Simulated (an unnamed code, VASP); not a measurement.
ZnSe: VASP beside the unnamed code

```
Zn Se
1.0
     4.10770    0.00000    0.00000
     0.00000    4.10770    0.00000
     0.00000    0.00000    6.07035
Zn Se
2 2
Direct
  0.00000 0.00000 0.00000
  0.50000 0.50000 0.00000
  0.00000 0.50000 0.24628
  0.50000 0.00000 0.75372
```

Alike in both runs: task relaxation of cell and atoms; functional PBE; k mesh 8 × 8 × 6; occupations gaussian, width 0.02 eV; no spin polarisation.

|  | VASP | unnamed code |
| --- | --- | --- |
| version | VASP 6.6.1 | unnamed code |
| potentials or method | VASP PAW PBE potentials, release 64 (Zn, Se) | scalar-relativistic, plane waves, PAW |
| plane-wave cutoff (eV) | 600 | 420 |
| valence electrons in the cell | 36 | 56 |

|  | VASP | unnamed code | unnamed code less VASP |
| --- | --- | --- | --- |
| gap on the k mesh at the Fermi level, each at its own relaxed structure (eV) | 2.02 | 2.04 | +0.026 |
| relaxed volume (Å³/atom) | 26.94 | 27.23 | +0.288 |
| relaxed length of the cell vector where the two differ most in proportion (Å) | 6.394 | 6.476 | +0.0820 |

VASP's potentials hold 36 valence electrons a cell and the unnamed code's 56, so a difference there can come from the potentials and not from the codes.

Run times:

|  | VASP | unnamed code |
| --- | --- | --- |
| wall time | not given | 115 s |
| run on | 1 core | 1 thread |
| processor | Intel Xeon Platinum 8488C (Sapphire Rapids) | Arm Neoverse V1 |
| launch command | `mpirun -np 1 vasp_std > vasp.out` | `dft run input.yaml --threads 1 --pin off --max-ram 2560MiB --backend cpu --events-out ev --progress --plain --runs-dir out` |

Each run was timed once on a shared host, so it is rough. The unnamed code's time covers its whole relaxation, of 7 steps. The unnamed code was a development build.
